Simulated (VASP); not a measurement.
# BaO (Fm-3m) in VASP: notebook

The runs below take BaO through single point, relaxation of cell and atoms, with LDA.

Everything below comes from runs of VASP 6.6.1. Logs are shortened: lines on timing, memory, paths and dates and some standing lists are left out, and cuts for length are marked.

## 1. The cell of the first run

Symmetry: Fm-3m, No. 225, cubic system. Conventional cell: a = 5.434 Å, b = 5.434 Å, c = 5.434 Å, α = 90.00°, β = 90.00°, γ = 90.00°. Ba (site symmetry m-3m) has 6 O at 2.72 Å within 3.6 Å. O (site symmetry m-3m) has 6 Ba at 2.72 Å within 3.6 Å.

## 2. Single point, LDA

Contents of INCAR:

```
SYSTEM = BaO
PREC     = Accurate       ! precision mode
ENCUT    = 600            ! plane-wave cutoff, eV
EDIFF    = 1E-6           ! SCF threshold, eV
ISMEAR   = 0              ! smearing method
SIGMA    = 0.01           ! smearing width, eV
LREAL    = .FALSE.        ! projectors in reciprocal space
LASPH    = .TRUE.         ! aspherical terms in the spheres
NELM     = 120            ! most SCF steps
ALGO     = Normal         ! electronic algorithm
ISIF     = 2              ! what is computed and relaxed
LWAVE    = .FALSE.        ! write WAVECAR
LCHARG   = .FALSE.        ! write CHGCAR
NBANDS   = 15             ! bands
GGA_COMPAT= .FALSE.
```

Contents of KPOINTS:

```
Automatic mesh
0
G
  7 7 7
  0 0 0
```

Contents of POSCAR:

```
BaO
1.0
    0.0000000000      2.7170088520      2.7170088520
    2.7170088520      0.0000000000      2.7170088520
    2.7170088520      2.7170088520      0.0000000000
Ba O
1 1
Direct
    0.0000000000      0.0000000000      0.0000000000
    0.5000000000      0.5000000000      0.5000000000
```

Potentials or basis: VASP PAW LDA potentials, release 64 (Ba_sv, O).

Started as:

```
cat potpaw_LDA.64/Ba_sv/POTCAR potpaw_LDA.64/O/POTCAR > POTCAR
mpirun -np 1 vasp_std > vasp.out
```

OUTCAR:

```text
SYSTEM = BaO
   PREC = Accurate
   ENCUT = 600
   EDIFF = 1E-6
   ISMEAR = 0
   LREAL = .FALSE.
   LASPH = .TRUE.
   NELM = 120
   ISIF = 2

 ion  position               nearest neighbor table
   1  0.000  0.000  0.000-   2 2.72   2 2.72   2 2.72   2 2.72   2 2.72   2 2.72
   2  0.500  0.500  0.500-   1 2.72   1 2.72   1 2.72   1 2.72   1 2.72   1 2.72

  LATTYP: Found a face centered cubic cell.
 ALAT       =     5.4340177040

  Lattice vectors:

 A1 = (   0.0000000000,   2.7170088520,   2.7170088520)
 A2 = (   2.7170088520,   0.0000000000,   2.7170088520)
 A3 = (   2.7170088520,   2.7170088520,   0.0000000000)

Analysis of symmetry for initial positions (statically):
=====================================================================
 Subroutine PRICEL returns:
 Original cell was already a primitive cell.

 Routine SETGRP: Setting up the symmetry group for a
 face centered cubic supercell.

 Subroutine GETGRP returns: Found 48 space group operations
 (whereof 48 operations were pure point group operations)
 out of a pool of 48 trial point group operations.

The static configuration has the point symmetry O_h .

Analysis of symmetry for dynamics (positions and initial velocities):
=====================================================================
 Subroutine PRICEL returns:
 Original cell was already a primitive cell.

 Routine SETGRP: Setting up the symmetry group for a
 face centered cubic supercell.

 Subroutine GETGRP returns: Found 48 space group operations
 (whereof 48 operations were pure point group operations)
 out of a pool of 48 trial point group operations.

The dynamic configuration has the point symmetry O_h .

 Subroutine INISYM returns: Found 48 space group operations
 (whereof 48 operations are pure point group operations),
 and found     1 'primitive' translations

----------------------------------------------------------------------------------------

                                     Primitive cell

  volume of cell :      40.1147

  direct lattice vectors                    reciprocal lattice vectors
     0.000000000  2.717008852  2.717008852    -0.184025900  0.184025900  0.184025900
     2.717008852  0.000000000  2.717008852     0.184025900 -0.184025900  0.184025900
     2.717008852  2.717008852  0.000000000     0.184025900  0.184025900 -0.184025900

  length of vectors
     3.842430768  3.842430768  3.842430768     0.318742209  0.318742209  0.318742209

  position of ions in fractional coordinates (direct lattice)
     0.000000000  0.000000000  0.000000000
     0.500000000  0.500000000  0.500000000

  ion indices of the primitive-cell ions
   primitive index   ion index
                 1           1
                 2           2

----------------------------------------------------------------------------------------

 KPOINTS: Automatic mesh

Automatic generation of k-mesh.
 Grid dimensions read from file:
 generate k-points for:    7    7    7

 Generating k-lattice:

  Cartesian coordinates                     Fractional coordinates (reciprocal lattice)
    -0.026289414  0.026289414  0.026289414     0.142857143  0.000000000  0.000000000
     0.026289414 -0.026289414  0.026289414     0.000000000  0.142857143  0.000000000
     0.026289414  0.026289414 -0.026289414     0.000000000  0.000000000  0.142857143

  Length of vectors
     0.045534601  0.045534601  0.045534601

  Shift w.r.t. Gamma in fractional coordinates (k-lattice)
     0.000000000  0.000000000  0.000000000

 Subroutine IBZKPT returns following result:
 ===========================================

 Found     20 irreducible k-points:

 Following reciprocal coordinates:
            Coordinates               Weight
  0.000000  0.000000  0.000000      1.000000
  0.142857  0.000000  0.000000      8.000000
  0.285714  0.000000  0.000000      8.000000
  0.428571  0.000000  0.000000      8.000000
  0.142857  0.142857  0.000000      6.000000
  0.285714  0.142857  0.000000     24.000000
[... 12 lines left out ...]
 -0.428571  0.428571  0.142857     24.000000
 -0.285714  0.428571  0.142857     24.000000
   k-points           NKPTS =     20   k-points in BZ     NKDIM =     20   number of bands    NBANDS=     15
   number of dos      NEDOS =    301   number of ions     NIONS =      2
   total plane-waves  NPLWV =  32768
   dimension x,y,z NGX =    32 NGY =   32 NGZ =   32
   dimension x,y,z NGXF=    64 NGYF=   64 NGZF=   64
   ions per type =               1   1
   NGX,Y,Z   is equivalent  to a cutoff of  13.85, 13.85, 13.85 a.u.
   NGXF,Y,Z  is equivalent  to a cutoff of  27.69, 27.69, 27.69 a.u.
 SYSTEM =  BaO
   PREC   = accura    normal or accurate (medium, high low for compatibility)
   ISTART =      0    job   : 0-new  1-cont  2-samecut
   ICHARG =      2    charge: 1-file 2-atom 10-const
   ISPIN  =      1    spin polarized calculation?
   LNONCOLLINEAR =      F non collinear calculations
   LSORBIT =      F    spin-orbit coupling
   LASPH  =      T    aspherical Exc in radial PAW
   ENCUT  =  600.0 eV  44.10 Ry    6.64 a.u.   7.67  7.67  7.67*2*pi/ulx,y,z
   NELM   =    120;   NELMIN=  2; NELMDL= -5     # of ELM steps
   EDIFF  = 0.1E-05   stopping-criterion for ELM
   LREAL  =      F    real-space projection
   EDIFFG = 0.1E-04   stopping-criterion for IOM
   NSW    =      0    number of steps for IOM
   IBRION =     -1    ionic relax: 0-MD 1-quasi-New 2-CG
   NFREE  =      0    steps in history (QN), initial steepest desc. (CG)
   ISIF   =      2    stress and relaxation
   ISYM   =      2    0-nonsym 1-usesym 2-fastsym
   POTIM  = 0.5000    time-step for ionic-motion
   TEBEG  =    0.0;   TEEND  =   0.0 temperature during run
   PSTRESS=    0.0 pullay stress
   NELECT =      16.0000    total number of electrons
   NUPDOWN=      -1.0000    fix difference up-down
   EMIN   =  10.00;   EMAX   =-10.00  energy-range for DOS
   EFERMI =   0.00;   METHOD = LEGACY
   ISMEAR =     0;   SIGMA  =   0.01  broadening in eV -4-tet -1-fermi 0-gaus
   EFERMI_NEDOS =   21; number of points for ismear=-14 and -15
   IALGO  =     38    algorithm
   IMIX   =      4    mixing-type and parameters
     AMIX     =   0.40;   BMIX     =  1.00
     AMIX_MAG =   1.60;   BMIX_MAG =  1.00
  volume/ion in A,a.u.               =      20.06       135.35
  Fermi-wavevector in a.u.,A,eV,Ry     =   1.205074  2.277260 19.758431  1.452204
  Thomas-Fermi vector in A             =   2.340781
   LORBIT       =      0    0 simple, 1 ext, 2 COOP (PROOUT), +10 PAW based schemes
   GGA     = CA    functional components
   LHFCALC =     F    Hartree Fock is set to
   AEXX    =    0.0000 exact exchange contribution
   IVDW    =     0    specifies the selected vdW correction
   LEPSILON=     F    determine dielectric tensor
   LRPA    =     F    only Hartree local field effects (RPA)
 non-spin polarized calculation
 Gauss-broadening in eV      SIGMA  =   0.01
  energy-cutoff  :      600.00
  volume of cell :       40.11
 maximum number of plane-waves:      1363
   NGX = 15   NGY = 15   NGZ = 15

 number of electron      15.9999998 magnetization

 Free energy of the ion-electron system (eV)
  ---------------------------------------------------
  ext. energy  EPLUGINS =         0.00000000
  ---------------------------------------------------
  free energy    TOTEN  =       -13.10497885 eV

  energy without entropy =      -13.10497885  energy(sigma->0) =      -13.10497885

 E-fermi :   1.9794     XC(G=0): -10.3314

 val. band max:        1.9073769849   @ k =  -0.4286   0.4286   0.0000
 cond. band min:       3.6572620724   @ k =   0.4286   0.4286   0.0000
 fundamental gap:      1.7498850874
 Fermi energy:         1.9794344938

 k-point     1 :       0.0000    0.0000    0.0000
  band No.  band energies     occupation
      1     -23.8230      2.00000
      2     -12.9099      2.00000
      3      -8.2094      2.00000
      4      -8.2094      2.00000
      5      -8.2094      2.00000
      6       1.4401      2.00000
      7       1.4401      2.00000
      8       1.4401      2.00000
      9       5.5284      0.00000
     10       6.5114      0.00000
     11       6.5114      0.00000
     12       6.5114      0.00000
     13       8.9760      0.00000
     14       8.9760      0.00000
     15      11.6547      0.00000

 k-point     2 :       0.1429    0.0000    0.0000
  band No.  band energies     occupation
      1     -23.7624      2.00000
      2     -13.0900      2.00000
      3      -8.2513      2.00000
      4      -8.2363      2.00000
      5      -8.2363      2.00000
      6       0.9818      2.00000
      7       1.1514      2.00000
      8       1.1514      2.00000
      9       6.2334      0.00000
     10       6.5083      0.00000
     11       6.9191      0.00000
     12       6.9191      0.00000
     13       9.5467      0.00000
     14       9.5467      0.00000
     15      12.9898      0.00000

 k-point     3 :       0.2857    0.0000    0.0000
  band No.  band energies     occupation
      1     -23.6208      2.00000
      2     -13.4939      2.00000
      3      -8.3368      2.00000
      4      -8.2946      2.00000
      5      -8.2946      2.00000
      6       0.2082      2.00000
      7       0.5971      2.00000
      8       0.5971      2.00000
      9       6.3465      0.00000
     10       7.9853      0.00000
     11       7.9853      0.00000
     12       8.3714      0.00000
     13      10.8860      0.00000
     14      10.8860      0.00000
     15      15.5627      0.00000

 k-point     4 :       0.4286    0.0000    0.0000
  band No.  band energies     occupation
      1     -23.5014      2.00000
      2     -13.8178      2.00000
      3      -8.3974      2.00000
      4      -8.3393      2.00000
      5      -8.3393      2.00000
      6      -0.2933      2.00000
      7       0.2171      2.00000
      8       0.2171      2.00000
      9       6.7458      0.00000
     10       9.0663      0.00000
     11       9.0663      0.00000
     12       9.9810      0.00000
     13      12.4763      0.00000
     14      12.4763      0.00000
     15      16.1501      0.00000
[... 235 lines left out ...]
 k-point    18 :      -0.4286    0.2857    0.1429
  band No.  band energies     occupation
      1     -23.4380      2.00000
      2     -13.5943      2.00000
      3      -9.0983      2.00000
      4      -9.0075      2.00000
      5      -8.3111      2.00000
      6       0.2300      2.00000
      7       0.8399      2.00000
      8       1.2808      2.00000
      9       6.1808      0.00000
     10       7.5887      0.00000
     11       9.6990      0.00000
     12      10.1577      0.00000
     13      12.1122      0.00000
     14      14.0862      0.00000
     15      14.5434      0.00000

 k-point    19 :      -0.4286    0.4286    0.1429
  band No.  band energies     occupation
      1     -23.4071      2.00000
      2     -13.3696      2.00000
      3      -9.6534      2.00000
      4      -9.1251      2.00000
      5      -8.5048      2.00000
      6       0.8051      2.00000
      7       1.5865      2.00000
      8       1.6151      2.00000
      9       4.7162      0.00000
     10       8.5363      0.00000
     11       8.9881      0.00000
     12      11.5891      0.00000
     13      11.6322      0.00000
     14      13.9747      0.00000
     15      14.8038      0.00000

 k-point    20 :      -0.2857    0.4286    0.1429
  band No.  band energies     occupation
      1     -23.3948      2.00000
      2     -13.4540      2.00000
      3      -9.5922      2.00000
      4      -9.2370      2.00000
      5      -8.3174      2.00000
      6       0.3749      2.00000
      7       1.3989      2.00000
      8       1.7250      2.00000
      9       5.9636      0.00000
     10       7.1654      0.00000
     11       9.2277      0.00000
     12      11.4486      0.00000
     13      12.0493      0.00000
     14      13.8489      0.00000
     15      15.7945      0.00000

------------------------ aborting loop because EDIFF is reached ----------------------------------------

  FORCE on cell =-STRESS in cart. coord.  units (eV):
  Direction    XX          YY          ZZ          XY          YZ          ZX
  --------------------------------------------------------------------------------------
  -------------------------------------------------------------------------------------
  Total        0.5486829      0.5486829      0.5486829      0.0000000      0.0000000     -0.0000000
  in kB       21.9143621     21.9143621     21.9143621      0.0000000      0.0000000     -0.0000000
  external PRESSURE =      21.9143621 kB  Pullay stress =       0.0000000 kB

 VOLUME and BASIS-vectors are now :
 -----------------------------------------------------------------------------
  energy-cutoff  :      600.00
  volume of cell :       40.11
      direct lattice vectors                 reciprocal lattice vectors
     0.000000000  2.717008852  2.717008852    -0.184025900  0.184025900  0.184025900
     2.717008852  0.000000000  2.717008852     0.184025900 -0.184025900  0.184025900
     2.717008852  2.717008852  0.000000000     0.184025900  0.184025900 -0.184025900

 POSITION                                       TOTAL-FORCE (eV/Angst)
 -----------------------------------------------------------------------------------
      0.00000      0.00000      0.00000         0.000000      0.000000      0.000000
      2.71701      2.71701      2.71701         0.000000      0.000000     -0.000000
 -----------------------------------------------------------------------------------
    total drift:                                0.000000     -0.000000      0.000000

  FREE ENERGIE OF THE ION-ELECTRON SYSTEM (eV)
  ---------------------------------------------------
  free  energy   TOTEN  =       -13.1049788548 eV

  energy  without entropy=      -13.1049788548  energy(sigma->0) =      -13.10497885
```

Wall time 26 s (1 thread of AMD EPYC 7R43 (Zen 3), shared host); peak memory 0.13 GiB.

Results:

* Free energy: -13.1050 eV
* Pressure: 2.2 GPa
* Band gap on the k mesh: 1.75 eV (least direct gap 1.95 eV)

Caveat: spin-orbit coupling is left out, which moves the levels of the heavy elements; an odd mesh through Γ misses points on the zone boundary, where band edges can lie.

(Part 1 of 2 ends here.)
